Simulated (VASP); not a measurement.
Set up this calculation in VASP 6.6.1, as the native input.

```
Task                   : relaxation of cell and atoms
Functional             : PBEsol
Potentials or basis    : VASP PAW PBE potentials, release 64 (Ir)
Cutoff                 : 500 eV
k mesh                 : 14 × 14 × 14
Occupations            : fermi-dirac, width 0.08 eV
Spin                   : no spin polarisation
Dipole correction      : no
Further INCAR settings : ALGO = Normal; EDIFF = 1e-07; IBRION = 2; EDIFFG = -0.002; NSW = 100; ISIF = 3
```

The structure of Ir lies in POSCAR:

```
Ir
1.0
    1.9156000000      1.9156000000      0.0000000000
   -1.9156000000      1.9156000000      0.0000000000
    0.0000000000      1.9156000000      1.9156000000
Ir
1
Direct
    0.0000000000      0.0000000000      0.0000000000
```

These files were run (other wordings do the same):

INCAR

```
ALGO = Normal
EDIFF = 1E-7
EDIFFG = -0.002
ENCUT = 500
GGA = PS
GGA_COMPAT = False
IBRION = 2
ISIF = 3
ISMEAR = -1
LASPH = True
LCHARG = False
LREAL = False
LWAVE = False
NELM = 120
NELMIN = 4
NSW = 100
PREC = Accurate
SIGMA = 0.08
```

KPOINTS

```
k-points
0
Gamma
  14 14 14
```

Potentials or basis: VASP PAW PBE potentials, release 64 (Ir).

Run with:

```sh
$ cat potpaw_PBE.64/Ir/POTCAR > POTCAR
$ mpirun -np 1 vasp_std > vasp.out
```

It gave:

* Relaxed volume: 14.09 Å³/atom
* Relaxed cell: a = 2.711 Å, b = 2.711 Å, c = 2.711 Å, α = 60.00°, β = 60.00°, γ = 90.00°
* Space group after relaxing (to 0.1 Å): Fm-3m (No. 225)
* Energy gained by relaxing: 0.1 meV/atom
* Ionic steps: 3
* Pressure after relaxing: 0.0 GPa
* Band gap on the k mesh: zero (an odd number of electrons rules out a gap without spin polarisation)

Caveat: the PAW data sets were made with another functional, which shifts forces and pressure a little; spin-orbit coupling is left out, which moves the levels of the heavy elements.

It took 15 s on 1 thread of Intel Xeon 8481C (shared host), peak memory 0.14 GiB.
